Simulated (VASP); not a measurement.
A run of VASP 6.6.1 is set up as follows.

File INCAR:

```
SYSTEM = Au
ALGO = Normal ; EDIFF = 1E-6
ENCUT = 520 ; GGA = PE
ISIF = 2 ; ISMEAR = -1
LASPH = .True. ; LCHARG = .False.
LREAL = .False. ; LWAVE = .False.
NBANDS = 12 ; NELM = 100
PREC = Accurate ; SIGMA = 0.06122561905347299
```

File KPOINTS:

```
k-points
0
Gamma
  45 45 45
  0 0 0
```

File POSCAR:

```
Au
1.0
    0.0000000000      2.1060257888      2.1060257888
    2.1060257888      0.0000000000      2.1060257888
    2.1060257888      2.1060257888      0.0000000000
Au
1
Direct
    0.0000000000      0.0000000000      0.0000000000
```

Potentials or basis: VASP PAW PBE potentials, release 64 (Au).

The run is started by

```sh
$ cat potpaw_PBE.64/Au/POTCAR > POTCAR
$ mpirun -np 1 vasp_std > vasp.out
```

(1) What does it give for the pressure?

(2) Estimate the band gap on the k mesh.

## Answers

(1) -5.0 GPa.

(2) zero (an odd number of electrons rules out a gap without spin polarisation).

Caveat: the cell stands under tension; spin-orbit coupling is left out, which moves the levels of the heavy elements.

Cost: the PBE single point behind this took 4 min on one MPI rank of AMD EPYC 9R45 (Zen 5). The host was shared with other jobs.
